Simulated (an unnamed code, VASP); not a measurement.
# Two plane-wave programs on Na

Contents of INCAR:

```
SYSTEM = Na
PREC = Accurate ; ENCUT = 520
EDIFF = 1E-6 ; ISMEAR = -1
SIGMA = 0.1 ; LREAL = .False.
LASPH = .True. ; NELM = 100
ALGO = Normal ; ISIF = 2
LWAVE = .False. ; LCHARG = .False.
GGA = B5 ; ALDAX = 1.0
AGGAX = 1.0 ; AGGAC = 1.0
ALDAC = 0.0 ; NBANDS = 14
```

File KPOINTS:

```
regular mesh
0
Gamma
  11 11 6
  0 0 0
```

The input POSCAR:

```
Na
1.0
    3.7577119841      0.0000000000      0.0000000000
   -1.8788559921      3.2542740383      0.0000000000
    0.0000000000      0.0000000000      6.1285704429
Na
2
Direct
    0.3333333333      0.6666666667      0.2500000000
    0.6666666667      0.3333333333      0.7500000000
```

Input for the unnamed code:

```yaml
crystal:
  lattice:
    - [3.7577119841, 0.0, 0.0]
    - [-1.8788559921, 3.2542740383, 0.0]
    - [0.0, 0.0, 6.1285704429]
  atoms:
    - { symbol: Na, position: [0.3333333333, 0.6666666667, 0.25] }
    - { symbol: Na, position: [0.6666666667, 0.3333333333, 0.75] }
hamiltonian:
  xc: blyp
  pseudopotentials:
    kind: paw
    paw:
      Na: "pseudopotentials/Na.paw"
basis:
  ecutwfc: 420
  fft_grid_basis: typed
kpoints:
  mp_grid: { grid: [11, 11, 6], shift: [0, 0, 0] }
magnetization:
  spin_polarized: false
scf:
  occupations: { method: fermi_dirac, width: 0.1 }
  lower_state_search: "off"
output:
  stress: true
```

Alike in both runs: task single point; functional BLYP; k mesh 11 × 11 × 6; occupations fermi-dirac, width 0.1 eV; no spin polarisation.

|  | VASP | unnamed code |
| --- | --- | --- |
| version | VASP 6.6.1 | unnamed code |
| potentials or method | VASP PAW PBE potentials, release 64 (Na_pv) | plane waves (420 eV) with PAW, scalar-relativistic |
| plane-wave cutoff (eV) | 520 | 420 |
| valence electrons in the cell | 14 | 18 |

|  | VASP | unnamed code | unnamed code less VASP |
| --- | --- | --- | --- |
| pressure (GPa) | 0.0 | 0.0 | +0.01 |
| traceless stress, the component that is largest in VASP (GPa) | 0.10 | 0.10 | -0.001 |

VASP's potentials were made for PBE, not for BLYP. The functional is the same, so the differences come from potentials, cutoffs and numerics. VASP's potentials hold 14 valence electrons a cell and the unnamed code's 18, so a difference there can come from the potentials and not from the codes.
